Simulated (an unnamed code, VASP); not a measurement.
**SiTe2: VASP beside the unnamed code**

```xyz
3
Lattice="0.0000 3.4735 3.4735 3.4735 0.0000 3.4735 3.4735 3.4735 0.0000" Properties=species:S:1:pos:R:3 pbc="T T T"
Si    0.0000    0.0000    0.0000
Te    1.7368    1.7368    1.7368
Te    5.2103    5.2103    5.2103
```

Alike in both runs: task electric field gradients; functional PBE; k mesh 10 × 10 × 10; occupations fermi-dirac, width 0.05 eV; no spin polarisation.

|  | VASP | unnamed code |
| --- | --- | --- |
| version | VASP 6.6.1 | unnamed code |
| potentials or method | VASP PAW PBE potentials, release 64 (Si, Te) | PAW with the unnamed code's default frozen-core files, scalar-relativistic |
| plane-wave cutoff (eV) | 400 | 420 |
| valence electrons in the cell | 16 | 36 |

```tsv
	VASP	unnamed code	unnamed code less VASP
pressure (GPa)	0.0	0.0	+0.04
```

VASP's potentials hold 16 valence electrons a cell and the unnamed code's 36, so a difference there can come from the potentials and not from the codes.

Spin-orbit coupling is off throughout.
